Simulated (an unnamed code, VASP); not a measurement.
**Two plane-wave programs on Al5GaN6**

```xyz
12
Lattice="3.3420 0.0000 0.0000 -1.6710 2.8942 0.0000 0.0000 0.0000 16.3722" Properties=species:S:1:pos:R:3 pbc="T T T"
Al    0.0000    1.9295   13.6435
Al    1.6710    0.9647   10.9148
Al    0.0000    1.9295    5.4574
Al    1.6710    0.9647    2.7287
Al    0.0000    0.0000    0.0000
Ga    0.0000    0.0000    8.1861
N     1.6710    0.9647   15.0078
N     0.0000    0.0000   12.2791
N     0.0000    1.9295    9.5504
N     1.6710    0.9647    6.8217
N     0.0000    0.0000    4.0930
N     0.0000    1.9295    1.3643
```

Alike in both runs: task relaxation of cell and atoms; functional PBE; k mesh 6 × 6 × 1; occupations gaussian, width 0.1 eV; no spin polarisation.

|  | VASP | unnamed code |
| --- | --- | --- |
| version | VASP 6.6.1 | unnamed code |
| potentials or method | VASP PAW PBE potentials, release 64 (Al, Ga_d, N), cutoff 600 eV | scalar-relativistic, plane waves, PAW |
| valence electrons in the cell | 58 | 58 |

|  | VASP | unnamed code | unnamed code less VASP |
| --- | --- | --- | --- |
| gap on the k mesh at the Fermi level, each at its own relaxed structure (eV) | 3.17 | 3.18 | +0.010 |
| relaxed volume (Å³/atom) | 8.63 | 8.64 | +0.011 |
| relaxed cell length with the largest relative difference (Å) | 14.218 | 14.226 | +0.0073 |

Noted on VASP's run: the volume moved by over 15 %.

Time and hardware:

- unnamed code: 35 s of wall time on 1 thread of an Arm Neoverse V1, started by `dft run input.yaml --threads 1 --pin off --max-ram 2560MiB --backend cpu --events-out ev --progress --plain --runs-dir out`.

Each run was timed once on a shared host, so it is rough. The unnamed code's time covers its whole relaxation, of 10 steps. The unnamed code was a development build. These times show the scale of the cost.
